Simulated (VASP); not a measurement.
Y, 3 atoms in the cell. It takes space group P6/mmm (No. 191, hexagonal). The conventional cell has a = 5.714 Å, b = 5.714 Å, c = 3.503 Å, α = 90.00°, β = 90.00°, γ = 120.00°. Within 4.6 Å of Y (site symmetry 6/mmm) lie 14 Y at 3.50 to 3.73 Å. Within 4.3 Å of Y (site symmetry -6m2) lie 11 Y at 3.30 to 3.73 Å. This isn't the form of Y at room conditions, which is hcp.

* Program: VASP 6.6.1
* Task: relaxation of cell and atoms
* Functional: r2SCAN
* Potentials or basis: VASP PAW PBE potentials, release 64 (Y_sv)
* Cutoff: 550 eV
* k mesh: 7 × 7 × 9
* Occupations: fermi-dirac, width 0.1 eV
* Spin: no spin polarisation
* Dipole correction: no
* Further INCAR settings: ALGO = Normal; EDIFF = 1e-07; IBRION = 2; EDIFFG = -0.01; NSW = 80; ISIF = 3

Potentials or basis: VASP PAW PBE potentials, release 64 (Y_sv).

The run is started by

```bash
$ cat potpaw_PBE.64/Y_sv/POTCAR > POTCAR
$ cp INCAR.step1 INCAR
$ mpirun -np 1 vasp_std > vasp.out
$ cp INCAR.step2 INCAR
$ mpirun -np 1 vasp_std > vasp.out
```

Hardware: 1 thread of Oxide Virtual Turin-like Processor, with other jobs on the host.

Question: Estimate the wall time of this run.

Answer: Wall time 49 min on 1 thread of Oxide Virtual Turin-like Processor (shared host), peak memory 0.28 GiB. Counts: k points 40, ion steps 5.
